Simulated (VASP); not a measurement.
# Cr (Fm-3m) in VASP: a series of runs

Runs on Cr. Level: PBE. Tasks: single point, relaxation of cell and atoms.

Program: VASP 6.6.1. These are calculated values, not measurements. Logs are shortened: lines on timing, memory, paths and dates and some standing lists are left out, and cuts for length are marked.

## (1) The cell of the first run

Symmetry: Fm-3m, No. 225, cubic system. The conventional cell has a = 3.622 Å, b = 3.622 Å, c = 3.622 Å, α = 90.00°, β = 90.00°, γ = 90.00°. Within 3.4 Å of Cr (site symmetry m-3m) lie 12 Cr at 2.56 Å.

This isn't the form of Cr at room conditions, which is bcc.

## (2) Single point, PBE

INCAR

```
PREC = Accurate
ENCUT = 520
EDIFF = 1E-7
ISMEAR = 0
SIGMA = 0.1
LREAL = F
LASPH = T
NELM = 60
ALGO = Fast
ISIF = 2
LWAVE = F
LCHARG = F
GGA = PE
NBANDS = 12
```

KPOINTS

```
regular mesh
0
Gamma
  26 26 26
```

POSCAR

```
Cr
1.0
    0.0000000000      1.8110494286      1.8110494286
    1.8110494286      0.0000000000      1.8110494286
    1.8110494286      1.8110494286      0.0000000000
Cr
1
Direct
    0.0000000000      0.0000000000      0.0000000000
```

Potentials or basis: VASP PAW PBE potentials, release 64 (Cr_pv).

On the command line:

```console
$ cat potpaw_PBE.64/Cr_pv/POTCAR > POTCAR
$ mpirun -np 1 vasp_std > vasp.out
```

OUTCAR:

```text
PREC = Accurate
   ENCUT = 520
   EDIFF = 1E-7
   ISMEAR = 0
   LREAL = F
   LASPH = T
   NELM = 60
   ISIF = 2
   GGA = PE

 ion  position               nearest neighbor table
   1  0.000  0.000  0.000-

  LATTYP: Found a face centered cubic cell.
 ALAT       =     3.6220988572

  Lattice vectors:

 A1 = (   0.0000000000,   1.8110494286,   1.8110494286)
 A2 = (   1.8110494286,   0.0000000000,   1.8110494286)
 A3 = (   1.8110494286,   1.8110494286,   0.0000000000)

Analysis of symmetry for initial positions (statically):
=====================================================================
 Subroutine PRICEL returns:
 Original cell was already a primitive cell.

 Routine SETGRP: Setting up the symmetry group for a
 face centered cubic supercell.

 Subroutine GETGRP returns: Found 48 space group operations
 (whereof 48 operations were pure point group operations)
 out of a pool of 48 trial point group operations.

The static configuration has the point symmetry O_h .

Analysis of symmetry for dynamics (positions and initial velocities):
=====================================================================
 Subroutine PRICEL returns:
 Original cell was already a primitive cell.

 Routine SETGRP: Setting up the symmetry group for a
 face centered cubic supercell.

 Subroutine GETGRP returns: Found 48 space group operations
 (whereof 48 operations were pure point group operations)
 out of a pool of 48 trial point group operations.

The dynamic configuration has the point symmetry O_h .

 Subroutine INISYM returns: Found 48 space group operations
 (whereof 48 operations are pure point group operations),
 and found     1 'primitive' translations

----------------------------------------------------------------------------------------

                                     Primitive cell

  volume of cell :      11.8801

  direct lattice vectors                    reciprocal lattice vectors
     0.000000000  1.811049429  1.811049429    -0.276083022  0.276083022  0.276083022
     1.811049429  0.000000000  1.811049429     0.276083022 -0.276083022  0.276083022
     1.811049429  1.811049429  0.000000000     0.276083022  0.276083022 -0.276083022

  length of vectors
     2.561210664  2.561210664  2.561210664     0.478189822  0.478189822  0.478189822

  position of ions in fractional coordinates (direct lattice)
     0.000000000  0.000000000  0.000000000

  ion indices of the primitive-cell ions
   primitive index   ion index
                 1           1

----------------------------------------------------------------------------------------

 KPOINTS: regular mesh

Automatic generation of k-mesh.
 Grid dimensions read from file:
 generate k-points for:   26   26   26

 Generating k-lattice:

  Cartesian coordinates                     Fractional coordinates (reciprocal lattice)
    -0.010618578  0.010618578  0.010618578     0.038461538  0.000000000  0.000000000
     0.010618578 -0.010618578  0.010618578     0.000000000  0.038461538  0.000000000
     0.010618578  0.010618578 -0.010618578     0.000000000  0.000000000  0.038461538

  Length of vectors
     0.018391916  0.018391916  0.018391916

  Shift w.r.t. Gamma in fractional coordinates (k-lattice)
     0.000000000  0.000000000  0.000000000

 Subroutine IBZKPT returns following result:
 ===========================================

 Found    511 irreducible k-points:

 Following reciprocal coordinates:
            Coordinates               Weight
  0.000000  0.000000  0.000000      1.000000
  0.038462  0.000000  0.000000      8.000000
  0.076923  0.000000  0.000000      8.000000
  0.115385  0.000000  0.000000      8.000000
  0.153846  0.000000  0.000000      8.000000
  0.192308  0.000000  0.000000      8.000000
[... 16 lines left out ...]
  0.346154  0.038462  0.000000     24.000000
  0.384615  0.038462  0.000000     24.000000
 [... further k-points ...]
   k-points           NKPTS =    511   k-points in BZ     NKDIM =    511   number of bands    NBANDS=     12
   number of dos      NEDOS =    301   number of ions     NIONS =      1
   total plane-waves  NPLWV =   8000
   dimension x,y,z NGX =    20 NGY =   20 NGZ =   20
   dimension x,y,z NGXF=    40 NGYF=   40 NGZF=   40
   ions per type =               1
   NGX,Y,Z   is equivalent  to a cutoff of  12.98, 12.98, 12.98 a.u.
   NGXF,Y,Z  is equivalent  to a cutoff of  25.96, 25.96, 25.96 a.u.
 SYSTEM =  unknown system
   PREC   = accura    normal or accurate (medium, high low for compatibility)
   ISTART =      0    job   : 0-new  1-cont  2-samecut
   ICHARG =      2    charge: 1-file 2-atom 10-const
   ISPIN  =      1    spin polarized calculation?
   LNONCOLLINEAR =      F non collinear calculations
   LSORBIT =      F    spin-orbit coupling
   LASPH  =      T    aspherical Exc in radial PAW
   ENCUT  =  520.0 eV  38.22 Ry    6.18 a.u.   4.76  4.76  4.76*2*pi/ulx,y,z
   NELM   =     60;   NELMIN=  2; NELMDL= -5     # of ELM steps
   EDIFF  = 0.1E-06   stopping-criterion for ELM
   LREAL  =      F    real-space projection
   EDIFFG = 0.1E-05   stopping-criterion for IOM
   NSW    =      0    number of steps for IOM
   IBRION =     -1    ionic relax: 0-MD 1-quasi-New 2-CG
   NFREE  =      0    steps in history (QN), initial steepest desc. (CG)
   ISIF   =      2    stress and relaxation
   ISYM   =      2    0-nonsym 1-usesym 2-fastsym
   POTIM  = 0.5000    time-step for ionic-motion
   TEBEG  =    0.0;   TEEND  =   0.0 temperature during run
   PSTRESS=    0.0 pullay stress
   NELECT =      12.0000    total number of electrons
   NUPDOWN=      -1.0000    fix difference up-down
   EMIN   =  10.00;   EMAX   =-10.00  energy-range for DOS
   EFERMI =   0.00;   METHOD = LEGACY
   ISMEAR =     0;   SIGMA  =   0.10  broadening in eV -4-tet -1-fermi 0-gaus
   EFERMI_NEDOS =   21; number of points for ismear=-14 and -15
   IALGO  =     68    algorithm
   IMIX   =      4    mixing-type and parameters
     AMIX     =   0.40;   BMIX     =  1.00
     AMIX_MAG =   1.60;   BMIX_MAG =  1.00
  volume/ion in A,a.u.               =      11.88        80.17
  Fermi-wavevector in a.u.,A,eV,Ry     =   1.642587  3.104039 36.709753  2.698091
  Thomas-Fermi vector in A             =   2.732864
   LORBIT       =      0    0 simple, 1 ext, 2 COOP (PROOUT), +10 PAW based schemes
   GGA     = PE    functional components
   LHFCALC =     F    Hartree Fock is set to
   AEXX    =    0.0000 exact exchange contribution
   IVDW    =     0    specifies the selected vdW correction
   LEPSILON=     F    determine dielectric tensor
   LRPA    =     F    only Hartree local field effects (RPA)
 non-spin polarized calculation
 RMM-DIIS sequential band-by-band and
 Gauss-broadening in eV      SIGMA  =   0.10
  energy-cutoff  :      520.00
  volume of cell :       11.88
 maximum number of plane-waves:       332
   NGX =  9   NGY =  9   NGZ =  9

 number of electron      12.0000010 magnetization

 Free energy of the ion-electron system (eV)
  ---------------------------------------------------
  ext. energy  EPLUGINS =         0.00000000
  ---------------------------------------------------
  free energy    TOTEN  =        -9.12709896 eV

  energy without entropy =       -9.11767632  energy(sigma->0) =       -9.12238764

 E-fermi :  10.3250     XC(G=0): -13.4965

 val. band max:       10.3225569736   @ k =  -0.4231   0.3462   0.0000
 cond. band min:      10.3258130623   @ k =  -0.3462   0.1538   0.0000
 fundamental gap:      0.0032560887
 Fermi energy:        10.3249673095

 k-point     1 :       0.0000    0.0000    0.0000
  band No.  band energies     occupation
      1     -32.0385      2.00000
      2     -32.0385      2.00000
      3     -32.0385      2.00000
      4       2.8297      2.00000
      5       9.9036      2.00000
      6       9.9036      2.00000
      7       9.9036      2.00000
      8      11.6603      0.00000
      9      11.6603      0.00000
     10      17.8521      0.00000
     11      30.1346      0.00000
     12      35.7435      0.00000

 k-point     2 :       0.0385    0.0000    0.0000
  band No.  band energies     occupation
      1     -32.0512      2.00000
      2     -32.0401      2.00000
      3     -32.0401      2.00000
      4       2.8900      2.00000
      5       9.8745      2.00000
      6       9.9241      2.00000
      7       9.9241      2.00000
      8      11.6485      0.00000
      9      11.6485      0.00000
     10      17.8520      0.00000
     11      30.1597      0.00000
     12      35.1520      0.00000

 k-point     3 :       0.0769    0.0000    0.0000
  band No.  band energies     occupation
      1     -32.0885      2.00000
      2     -32.0448      2.00000
      3     -32.0448      2.00000
      4       3.0689      2.00000
      5       9.7912      2.00000
      6       9.9816      2.00000
      7       9.9816      2.00000
      8      11.6175      0.00000
      9      11.6175      0.00000
     10      17.8519      0.00000
     11      30.2007      0.00000
     12      33.8966      0.00000

 k-point     4 :       0.1154    0.0000    0.0000
  band No.  band energies     occupation
      1     -32.1479      2.00000
      2     -32.0523      2.00000
      3     -32.0522      2.00000
      4       3.3595      2.00000
      5       9.6663      2.00000
      6      10.0642      1.99977
      7      10.0642      1.99977
      8      11.5808      0.00000
      9      11.5808      0.00000
     10      17.8519      0.00000
     11      30.1159      0.00000
     12      32.6033      0.00000

 k-point     5 :       0.1538    0.0000    0.0000
  band No.  band energies     occupation
      1     -32.2257      2.00000
      2     -32.0621      2.00000
      3     -32.0621      2.00000
      4       3.7494      2.00000
      5       9.5192      2.00000
      6      10.1497      1.98682
      7      10.1497      1.98682
      8      11.5622      0.00000
      9      11.5622      0.00000
     10      17.8518      0.00000
     11      29.5547      0.00000
     12      31.7115      0.00000
[... 228 lines left out ...]
      1     -32.4845      2.00000
      2     -32.1065      2.00000
      3     -32.0932      2.00000
      4       5.1332      2.00000
      5       9.2041      2.00000
      6      10.1733      1.96808
      7      10.2206      1.85987
      8      11.6801      0.00000
      9      11.9635      0.00000
     10      17.8512      0.00000
     11      26.0729      0.00000
     12      30.7722      0.00000

 k-point    22 :       0.3077    0.0385    0.0000
  band No.  band energies     occupation
      1     -32.5826      2.00000
      2     -32.1190      2.00000
      3     -32.1067      2.00000
      4       5.6213      2.00000
      5       9.2623      2.00000
      6      10.0846      1.99932
      7      10.1539      1.98442
      8      11.9168      0.00000
      9      12.1629      0.00000
     10      17.8508      0.00000
     11      24.6502      0.00000
     12      30.4046      0.00000

 k-point    23 :       0.3462    0.0385    0.0000
  band No.  band energies     occupation
      1     -32.6732      2.00000
      2     -32.1301      2.00000
      3     -32.1199      2.00000
      4       6.0088      2.00000
      5       9.4787      2.00000
      6       9.9857      2.00000
      7      10.0678      1.99972
      8      12.1863      0.00000
      9      12.3768      0.00000
     10      17.8501      0.00000
     11      23.2856      0.00000
     12      30.0188      0.00000

 k-point    24 :       0.3846    0.0385    0.0000
  band No.  band energies     occupation
      1     -32.7513      2.00000
      2     -32.1392      2.00000
      3     -32.1319      2.00000
      4       6.2605      2.00000
      5       9.8063      2.00000
      6       9.9428      2.00000
      7       9.9800      2.00000
      8      12.4609      0.00000
      9      12.5759      0.00000
     10      17.8490      0.00000
     11      22.0270      0.00000
     12      29.6624      0.00000

 [... further k-points ...]

------------------------ aborting loop because EDIFF is reached ----------------------------------------

  FORCE on cell =-STRESS in cart. coord.  units (eV):
  Direction    XX          YY          ZZ          XY          YZ          ZX
  --------------------------------------------------------------------------------------
  -------------------------------------------------------------------------------------
  Total       -0.0346980     -0.0346980     -0.0346980      0.0000000      0.0000000      0.0000000
  in kB       -4.6794476     -4.6794476     -4.6794476      0.0000000      0.0000000      0.0000000
  external PRESSURE =      -4.6794476 kB  Pullay stress =       0.0000000 kB

 VOLUME and BASIS-vectors are now :
 -----------------------------------------------------------------------------
  energy-cutoff  :      520.00
  volume of cell :       11.88
      direct lattice vectors                 reciprocal lattice vectors
     0.000000000  1.811049429  1.811049429    -0.276083022  0.276083022  0.276083022
     1.811049429  0.000000000  1.811049429     0.276083022 -0.276083022  0.276083022
     1.811049429  1.811049429  0.000000000     0.276083022  0.276083022 -0.276083022

 POSITION                                       TOTAL-FORCE (eV/Angst)
 -----------------------------------------------------------------------------------
      0.00000      0.00000      0.00000         0.000000      0.000000      0.000000
 -----------------------------------------------------------------------------------
    total drift:                                0.000000      0.000000      0.000000

  FREE ENERGIE OF THE ION-ELECTRON SYSTEM (eV)
  ---------------------------------------------------
  free  energy   TOTEN  =        -9.1270989628 eV

  energy  without entropy=       -9.1176763206  energy(sigma->0) =       -9.12238764
```

It took 2 min on 1 thread of Intel Xeon 8259CL, shared host; peak memory 0.19 GiB.

What came out:

```
Free energy            : -9.1271 eV
Pressure               : -0.5 GPa
Band gap on the k mesh : zero (bands 6 and 7 overlap by 2.93 eV)
```

Levels at points of the mesh, in eV from the Fermi level:
| k point | band 4 | band 5 | band 6 | band 7 | band 8 | band 9 |
| --- | --- | --- | --- | --- | --- | --- |
| (0.00, 0.00, 0.00) | -7.50 | -0.42 | -0.42 | -0.42 | 1.34 | 1.34 |
| (0.50, 0.00, 0.00) | -3.89 | -0.54 | -0.54 | 0.83 | 2.53 | 2.53 |
| (0.50, 0.50, 0.00) | -4.10 | -3.26 | 2.50 | 2.85 | 2.85 | 3.71 |

Caveat: the run has no spin polarisation.

[end of part 1 of 2]
